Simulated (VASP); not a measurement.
# CdS (R3m) in VASP: relaxation of the atoms with PBEsol

Aim: the relaxation of the atoms of CdS with PBEsol.

Everything below comes from runs of VASP 6.6.1. Logs are shortened: lines on timing, memory, paths and dates and some standing lists are left out, and cuts for length are marked.

### Step 1. The cell of the first run

It takes space group R3m (No. 160, trigonal). The conventional cell has a = 4.129 Å, b = 4.129 Å, c = 10.038 Å, α = 90.00°, β = 90.00°, γ = 120.00°. Within 3.3 Å of Cd (site symmetry 3m) lie 4 S at 2.51 to 2.53 Å. S (site symmetry 3m) has 4 Cd at 2.51 to 2.53 Å within 3.3 Å.

### Step 2. Relaxation of the atoms, PBEsol, non-collinear spin, zero start, spin-orbit coupling (equal xy, yz and zx engineering shears of -0.5 %)

Contents of INCAR:

```
PREC = Accurate
ENCUT = 520
EDIFF = 1E-6
ISMEAR = 0
SIGMA = 0.01
LREAL = F
LASPH = T
NELM = 150
ALGO = Normal
ISIF = 2
LWAVE = F
LCHARG = F
MAGMOM = 0 0 0 0 0 0
LORBIT = 11
LSORBIT = T
GGA_COMPAT = F
LORBMOM = T
GGA = PS
IBRION = 2
NSW = 50
EDIFFG = -0.002
KPAR = 4
```

Contents of KPOINTS:

```
Automatic mesh
0
Gamma
  6 6 6
```

Contents of POSCAR:

```
CdS
1.0
   -0.0145614170      2.9050026866      2.9050026866
    2.9050026866     -0.0145614170      2.9050026866
    2.9050026866      2.9050026866     -0.0145614170
Cd S
1 1
Direct
    0.0000000000      0.0000000000      0.0000000000
    0.7500000000      0.7500000000      0.7500000000
```

Potentials or basis: VASP PAW PBE potentials, release 64 (Cd, S).

On the command line:

```bash
> cat potpaw_PBE.64/Cd/POTCAR potpaw_PBE.64/S/POTCAR > POTCAR
> mpirun -np 4 vasp_ncl > vasp.out
```

OUTCAR:

```text
PREC = Accurate
   ENCUT = 520
   EDIFF = 1E-6
   ISMEAR = 0
   LREAL = F
   LASPH = T
   NELM = 150
   ISIF = 2
   LORBIT = 11
   LSORBIT = T
   GGA = PS
   IBRION = 2
   NSW = 50
   EDIFFG = -0.002

 ion  position               nearest neighbor table
   1  0.000  0.000  0.000-   2 2.51   2 2.53   2 2.53   2 2.53
   2  0.750  0.750  0.750-   1 2.51   1 2.53   1 2.53   1 2.53

  LATTYP: Found a trigonal (rhomboedric) cell.
 ALAT       =     4.1083200037
 COS(alpha) =     0.4949812503

  Lattice vectors:

 A1 = (  -0.0145614170,   2.9050026866,   2.9050026866)
 A2 = (   2.9050026866,  -0.0145614170,   2.9050026866)
 A3 = (   2.9050026866,   2.9050026866,  -0.0145614170)

Analysis of symmetry for initial positions (statically):
=====================================================================
 Subroutine PRICEL returns:
 Original cell was already a primitive cell.

 Routine SETGRP: Setting up the symmetry group for a
 trigonal (rhombohedral) supercell.

 Subroutine GETGRP returns: Found  6 space group operations
 (whereof  6 operations were pure point group operations)
 out of a pool of 12 trial point group operations.

The static configuration has the point symmetry C_3v.

Analysis of symmetry for dynamics (positions and initial velocities):
=====================================================================
 Subroutine PRICEL returns:
 Original cell was already a primitive cell.

 Routine SETGRP: Setting up the symmetry group for a
 trigonal (rhombohedral) supercell.

 Subroutine GETGRP returns: Found  6 space group operations
 (whereof  6 operations were pure point group operations)
 out of a pool of 12 trial point group operations.

The dynamic configuration has the point symmetry C_3v.

Analysis of structural, dynamic, and magnetic symmetry:
=====================================================================
 Subroutine PRICEL returns:
 Original cell was already a primitive cell.

 Routine SETGRP: Setting up the symmetry group for a
 trigonal (rhombohedral) supercell.

 Subroutine GETGRP returns: Found  6 space group operations
 (whereof  6 operations were pure point group operations)
 out of a pool of 12 trial point group operations.

The overall configuration has the point symmetry C_3v.

 Subroutine INISYM returns: Found  6 space group operations
 (whereof  6 operations are pure point group operations),
 and found     1 'primitive' translations

----------------------------------------------------------------------------------------

                                     Primitive cell

  volume of cell :      49.3995

  direct lattice vectors                    reciprocal lattice vectors
    -0.014561417  2.905002687  2.905002687    -0.170828145  0.171688740  0.171688740
     2.905002687 -0.014561417  2.905002687     0.171688740 -0.170828145  0.171688740
     2.905002687  2.905002687 -0.014561417     0.171688740  0.171688740 -0.170828145

  length of vectors
     4.108320004  4.108320004  4.108320004     0.296877587  0.296877587  0.296877587

  position of ions in fractional coordinates (direct lattice)
     0.000000000  0.000000000  0.000000000
     0.750000000  0.750000000  0.750000000

  ion indices of the primitive-cell ions
   primitive index   ion index
                 1           1
                 2           2

----------------------------------------------------------------------------------------

 KPOINTS: Automatic mesh

Automatic generation of k-mesh.
 Grid dimensions read from file:
 generate k-points for:    6    6    6

 Generating k-lattice:

  Cartesian coordinates                     Fractional coordinates (reciprocal lattice)
    -0.028471357  0.028614790  0.028614790     0.166666667  0.000000000  0.000000000
     0.028614790 -0.028471357  0.028614790     0.000000000  0.166666667  0.000000000
     0.028614790  0.028614790 -0.028471357     0.000000000  0.000000000  0.166666667

  Length of vectors
     0.049479598  0.049479598  0.049479598

[... 109 lines left out ...]

------------------------ aborting loop because EDIFF is reached ----------------------------------------

  FORCE on cell =-STRESS in cart. coord.  units (eV):
  Direction    XX          YY          ZZ          XY          YZ          ZX
  --------------------------------------------------------------------------------------
  -------------------------------------------------------------------------------------
  Total        0.1110977      0.1110977      0.1110977      0.0852774      0.0852774      0.0852774
  in kB        3.6032369      3.6032369      3.6032369      2.7658068      2.7658068      2.7658068
  external PRESSURE =       3.6032369 kB  Pullay stress =       0.0000000 kB
[... 63 lines left out ...]
 number of electron      18.0000003 magnetization       0.0000000     -0.0000000     -0.0000000

 number of electron      18.0000003 magnetization       0.0000000     -0.0000000      0.0000000

 Free energy of the ion-electron system (eV)
  ---------------------------------------------------
  ext. energy  EPLUGINS =         0.00000000
  ---------------------------------------------------
  free energy    TOTEN  =        -6.84009620 eV

  energy without entropy =       -6.84009620  energy(sigma->0) =       -6.84009620

 E-fermi :   1.3682     XC(G=0):  -9.3980

 val. band max:        1.2787847621   @ k =   0.0000   0.0000   0.0000
 cond. band min:       2.2669253562   @ k =   0.0000   0.0000   0.0000
 fundamental gap:      0.9881405940
 Fermi energy:         1.3682483862

 k-point     1 :       0.0000    0.0000    0.0000
  band No.  band energies     occupation
      1     -11.1609      1.00000
      2     -11.1609      1.00000
      3      -6.7556      1.00000
      4      -6.7556      1.00000
      5      -6.7521      1.00000
      6      -6.7521      1.00000
[... 685 lines left out ...]
     25       8.3259      0.00000
     26       8.3430      0.00000

 [... further k-points ...]

------------------------ aborting loop because EDIFF is reached ----------------------------------------

  FORCE on cell =-STRESS in cart. coord.  units (eV):
  Direction    XX          YY          ZZ          XY          YZ          ZX
  --------------------------------------------------------------------------------------
  -------------------------------------------------------------------------------------
  Total        0.1106991      0.1106991      0.1106991      0.0399450      0.0399450      0.0399450
  in kB        3.5903088      3.5903088      3.5903088      1.2955370      1.2955370      1.2955370
  external PRESSURE =       3.5903088 kB  Pullay stress =       0.0000000 kB
[... 17 lines left out ...]
  FREE ENERGIE OF THE ION-ELECTRON SYSTEM (eV)
  ---------------------------------------------------
  free  energy   TOTEN  =        -6.8400962033 eV

  energy  without entropy=       -6.8400962033  energy(sigma->0) =       -6.84009620

 reached required accuracy - stopping structural energy minimisation

 orbital moment (x)

 # of ion     p       d       tot
 ----------------------------------------
  1        -0.000  -0.000  -0.000
  2        -0.000   0.000  -0.000
 ----------------------------------------
           -0.000  -0.000  -0.000

 orbital moment (y)

 # of ion     p       d       tot
 ----------------------------------------
  1        -0.000  -0.000  -0.000
  2         0.000   0.000   0.000
 ----------------------------------------
           -0.000  -0.000  -0.000

 orbital moment (z)

 # of ion     p       d       tot
 ----------------------------------------
  1         0.000   0.000   0.000
  2         0.000   0.000   0.000
 ----------------------------------------
            0.000   0.000   0.000

 Spin-Orbit-Coupling matrix elements

 Ion:    1  E_soc:     -0.0576935
 l=   1
     0.0000000    -0.0025537    -0.0025537
    -0.0025537     0.0000000    -0.0025537
    -0.0025537    -0.0025537     0.0000000
 l=   2
     0.0000000    -0.0014417     0.0000000    -0.0014417    -0.0056202
    -0.0014417     0.0000000    -0.0042152    -0.0014417    -0.0014051
     0.0000000    -0.0042152     0.0000000    -0.0042152     0.0000000
    -0.0014417    -0.0014417    -0.0042152     0.0000000    -0.0014051
    -0.0056202    -0.0014051     0.0000000    -0.0014051     0.0000000
 l=   3
     0.0000000     0.0000000     0.0000000     0.0000000     0.0000000     0.0000000     0.0000000
     0.0000000     0.0000000     0.0000000     0.0000000     0.0000000     0.0000000     0.0000000
     0.0000000     0.0000000     0.0000000     0.0000000     0.0000000     0.0000000     0.0000000
     0.0000000     0.0000000     0.0000000     0.0000000     0.0000000     0.0000000     0.0000000
     0.0000000     0.0000000     0.0000000     0.0000000     0.0000000     0.0000000     0.0000000
     0.0000000     0.0000000     0.0000000     0.0000000     0.0000000     0.0000000     0.0000000
     0.0000000     0.0000000     0.0000000     0.0000000     0.0000000     0.0000000     0.0000000

 Ion:    2  E_soc:     -0.0021287
 l=   1
     0.0000000    -0.0003548    -0.0003548
    -0.0003548     0.0000000    -0.0003548
    -0.0003548    -0.0003548     0.0000000
 l=   2
     0.0000000     0.0000000     0.0000000     0.0000000     0.0000000
     0.0000000     0.0000000     0.0000000     0.0000000     0.0000000
     0.0000000     0.0000000     0.0000000     0.0000000     0.0000000
     0.0000000     0.0000000     0.0000000     0.0000000     0.0000000
     0.0000000     0.0000000     0.0000000     0.0000000     0.0000000
 l=   3
     0.0000000     0.0000000     0.0000000     0.0000000     0.0000000     0.0000000     0.0000000
     0.0000000     0.0000000     0.0000000     0.0000000     0.0000000     0.0000000     0.0000000
     0.0000000     0.0000000     0.0000000     0.0000000     0.0000000     0.0000000     0.0000000
     0.0000000     0.0000000     0.0000000     0.0000000     0.0000000     0.0000000     0.0000000
     0.0000000     0.0000000     0.0000000     0.0000000     0.0000000     0.0000000     0.0000000
     0.0000000     0.0000000     0.0000000     0.0000000     0.0000000     0.0000000     0.0000000
     0.0000000     0.0000000     0.0000000     0.0000000     0.0000000     0.0000000     0.0000000

 total charge

# of ion       s       p       d       tot
------------------------------------------
    1        0.432   0.335   9.560  10.327
    2        1.317   2.377   0.000   3.694
--------------------------------------------------
tot          1.749   2.712   9.560  14.021

 magnetization (x)

# of ion       s       p       d       tot
------------------------------------------
    1       -0.000  -0.000  -0.000  -0.000
    2        0.000  -0.000   0.000  -0.000
--------------------------------------------------
tot          0.000  -0.000  -0.000  -0.000

 magnetization (y)

# of ion       s       p       d       tot
------------------------------------------
    1        0.000   0.000  -0.000  -0.000
    2        0.000   0.000   0.000   0.000
--------------------------------------------------
tot          0.000   0.000  -0.000  -0.000

 magnetization (z)

# of ion       s       p       d       tot
------------------------------------------
    1       -0.000  -0.000   0.000  -0.000
    2        0.000  -0.000   0.000  -0.000
--------------------------------------------------
tot          0.000  -0.000   0.000  -0.000
```

It took 85 s on 4 MPI ranks of Oxide Virtual Turin-like, shared host; peak memory 0.37 GiB.

Results:

```yaml
Free_energy: -6.8401 eV
Energy_gained_by_relaxing: 0.2 meV/atom
Ionic_steps: 3
Pressure_after_relaxing: 0.4 GPa
Net_moment: 0.00 μB per cell
Valence_electrons_inside_the_program's_atomic_spheres: Cd 10.33; S 3.69
```

Stress tensor (GPa, compression positive):
```
0.36 0.13 0.13
0.13 0.36 0.13
0.13 0.13 0.36
```

The path:
| step | energy change (eV) | largest force (eV/Å) | pressure (GPa) |
| --- | --- | --- | --- |
| 1 | 0.0000 | 0.0594 | 0.36 |
| 2 | -0.0003 | 0.0289 | 0.36 |
| 3 | -0.0003 | 0.0009 | 0.36 |

Final structure:
```cif
data_structure
_symmetry_space_group_name_H-M 'P 1'
_symmetry_Int_Tables_number 1
_cell_length_a 4.1083
_cell_length_b 4.1083
_cell_length_c 4.1083
_cell_angle_alpha 60.331
_cell_angle_beta 60.331
_cell_angle_gamma 60.331
_cell_volume 49.40
loop_
_atom_site_label
_atom_site_type_symbol
_atom_site_fract_x
_atom_site_fract_y
_atom_site_fract_z
_atom_site_occupancy
Cd1 Cd 0.00056 0.00056 0.00056 1
S1 S 0.74944 0.74944 0.74944 1
```

Moments on the atoms (μB; x, y, z):
```
Cd  0.00 0.00 0.00
S   0.00 0.00 0.00
```

Caveat: the cell differs from its parent crystal (equal xy, yz and zx engineering shears of -0.5 %); the PAW data sets were made with another functional, which shifts forces and pressure a little.
